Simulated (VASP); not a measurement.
Wanted: the native input for a VASP 6.6.1 run.

* Task: single point
* Functional: RPBE
* Potentials or basis: VASP PAW PBE potentials, release 64 (Rb_sv, Li_sv, Mo_sv, F)
* Cutoff: 750 eV
* k mesh: 5 × 5 × 5
* Occupations: fermi-dirac, width 0.05 eV
* Spin: no spin polarisation
* Dipole correction: no
* Further INCAR settings: ALGO = Normal; EDIFF = 1e-06; NBANDS = 50

The structure of Rb2LiMoF6 lies in POSCAR:

```
Rb2LiMoF6
1.0
    0.0000000000      4.2507560000      4.2507560000
    4.2507560000      0.0000000000      4.2507560000
    4.2507560000      4.2507560000      0.0000000000
Rb Li Mo F
2 1 1 6
Direct
    0.7500000000      0.7500000000      0.7500000000
    0.2500000000      0.2500000000      0.2500000000
    0.5000000000      0.5000000000      0.5000000000
    0.0000000000      0.0000000000      0.0000000000
    0.7544430000      0.2455570000      0.2455570000
    0.2455570000      0.2455570000      0.7544430000
    0.2455570000      0.7544430000      0.7544430000
    0.2455570000      0.7544430000      0.2455570000
    0.7544430000      0.2455570000      0.7544430000
    0.7544430000      0.7544430000      0.2455570000
```

The input as run:

INCAR

```
SYSTEM = Rb2LiMoF6
PREC = Accurate
ENCUT = 750
EDIFF = 1E-6
ISMEAR = -1
SIGMA = 0.05
LREAL = .False.
LASPH = .True.
NELM = 120
ALGO = Normal
ISIF = 2
LWAVE = .False.
LCHARG = .False.
GGA = RP
NBANDS = 50
GGA_COMPAT = .False.
```

KPOINTS

```
Automatic mesh
0
Gamma
  5 5 5
  0 0 0
```

Potentials or basis: VASP PAW PBE potentials, release 64 (Rb_sv, Li_sv, Mo_sv, F).

Launch:

```bash
$ cat potpaw_PBE.64/Rb_sv/POTCAR potpaw_PBE.64/Li_sv/POTCAR potpaw_PBE.64/Mo_sv/POTCAR potpaw_PBE.64/F/POTCAR > POTCAR
$ mpirun -np 1 vasp_std > vasp.out
```

Results of the run:

| Item | Value |
| --- | --- |
| Pressure | 2.2 GPa |
| Largest force | 0.049 eV/Å |
| Band gap on the k mesh | zero (an odd number of electrons rules out a gap without spin polarisation) |

Caveat: the PAW data sets were made with another functional, which shifts forces and pressure a little; an odd number of electrons without spin polarisation forces a metal; a magnetic or distorted state may lie lower.

Run time: 5.8 min on 1 thread of AMD EPYC 7571 (shared host), peak memory 0.43 GiB.
